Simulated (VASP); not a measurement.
Input of a VASP 6.6.1 run:

The input INCAR:

```
PREC = Accurate ; ENCUT = 400
EDIFF = 1E-6 ; ISMEAR = 0
SIGMA = 0.05 ; LREAL = False
LASPH = True ; NELM = 120
ALGO = Normal ; ISIF = 2
LWAVE = False ; LCHARG = False
LDIPOL = True ; IDIPOL = 3
DIPOL = 0.5 0.5 0.390 ; GGA = PE
IVDW = 12 ; NBANDS = 26
GGA_COMPAT = False ; NELMDL = -8
```

File KPOINTS:

```
regular mesh
0
Gamma
  6 6 1
```

File POSCAR:

```
CdTe
1.0
    4.6795460501      0.0000000000      0.0000000000
   -2.3397730250      4.0526057576      0.0000000000
    0.0000000000      0.0000000000     18.5599064158
Cd Te
2 2
Direct
    0.3333333333      0.6666666667      0.2710117764
    0.4444444444      1.2222222222      0.5366355946
    0.6666666667      0.3333333333      0.2424581191
    0.7777777778      0.8888888889      0.5080819373
```

Potentials or basis: VASP PAW PBE potentials, release 64 (Cd, Te).

Launch:

```bash
$ cat potpaw_PBE.64/Cd/POTCAR potpaw_PBE.64/Te/POTCAR > POTCAR
$ mpirun -np 1 vasp_std > vasp.out
```

Q: Estimate the dispersion energy per atom.

A: -0.190 eV.

Q: What does it give for the band gap on the k mesh?

A: 0.56 eV.

Q: Predict the largest force.

A: 0.097 eV/Å.

Forces in eV/Å, atoms in the order of the input:
```
Cd   0.008  0.005  0.094
Cd   0.008  0.005 -0.032
Te  -0.002 -0.001  0.034
Te  -0.014 -0.008 -0.096
```

Caveat: the cell differs from its parent crystal (layers slid over each other); semilocal functionals underestimate gaps, and a narrow one can read as zero; spin-orbit coupling is left out, which moves the levels of the heavy elements.

Cost: the PBE+D3(BJ) single point behind this (4 atoms in its input) needed 2.5 min on one MPI rank of Intel Xeon 8481C. The host was shared with other jobs.
